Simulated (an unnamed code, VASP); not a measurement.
## Fe: VASP beside the unnamed code

File INCAR:

```
SYSTEM = Fe
ALGO = Normal
EDIFF = 1E-6
ENCUT = 600
GGA = RE
GGA_COMPAT = .False.
ISIF = 2
ISMEAR = -1
ISPIN = 2
LASPH = .True.
LCHARG = .False.
LMAXMIX = 4
LORBIT = 11
LREAL = .False.
LWAVE = .False.
MAGMOM = -2.213 -2.213
NBANDS = 19
NELM = 200
PREC = Accurate
SIGMA = 0.05
```

Contents of KPOINTS:

```
k-points
0
Gamma
  18 18 18
  0 0 0
```

The input POSCAR:

```
Fe
1.0
    2.7426934131      0.0000000000      0.0000000000
    0.0000000000      2.7426934131      0.0000000000
    0.0000000000      0.0000000000      2.7426934131
Fe
2
Direct
    0.0000000000      0.0000000000      0.0000000000
    0.5000000000      0.5000000000      0.5000000000
```

Input for the unnamed code:

```yaml
crystal:
  lattice:
    - [2.7426934131, 0.0, 0.0]
    - [0.0, 2.7426934131, 0.0]
    - [0.0, 0.0, 2.7426934131]
  atoms:
    - { symbol: Fe, position: [0.0, 0.0, 0.0], spin: -2.213 }
    - { symbol: Fe, position: [0.5, 0.5, 0.5], spin: -2.213 }
hamiltonian:
  xc: revpbe
  pseudopotentials:
    kind: paw
    paw:
      Fe: "pseudopotentials/Fe.paw"
basis:
  ecutwfc: 420
  fft_grid_basis: typed
kpoints:
  mp_grid: { grid: [18, 18, 18], shift: [0, 0, 0] }
magnetization:
  spin_polarized: true
scf:
  occupations: { method: fermi_dirac, width: 0.05 }
output:
  stress: true
```

Alike in both runs: task single point; functional revPBE; k mesh 18 × 18 × 18; occupations fermi-dirac, width 0.05 eV; collinear spin.

|  | VASP | unnamed code |
| --- | --- | --- |
| version | VASP 6.6.1 | unnamed code |
| potentials or method | VASP PAW PBE potentials, release 64 (Fe) | plane waves (420 eV) with PAW, scalar-relativistic |
| plane-wave cutoff (eV) | 600 | 420 |
| valence electrons in the cell | 16 | 32 |

The unnamed code gave:

| Property | Result |
| --- | --- |
| pressure (GPa) | 28.5 |
| net moment per atom (μB) | 2.04 |
| size of the moment on the site where the two differ most (μB) | 2.08 |

Question: Estimate VASP's values.

Answer: Pressure (GPa): 28.0; net moment per atom (μB): 2.06; size of the moment on the site where the two differ most (μB): 2.04.

VASP's potentials were made for PBE, not for revPBE. Site moments also hang on the region over which each program counts them. With one functional, cell and mesh, what is left measures potentials, basis and numerics. VASP's potentials hold 16 valence electrons a cell and the unnamed code's 32, so a difference there can come from the potentials and not from the codes.
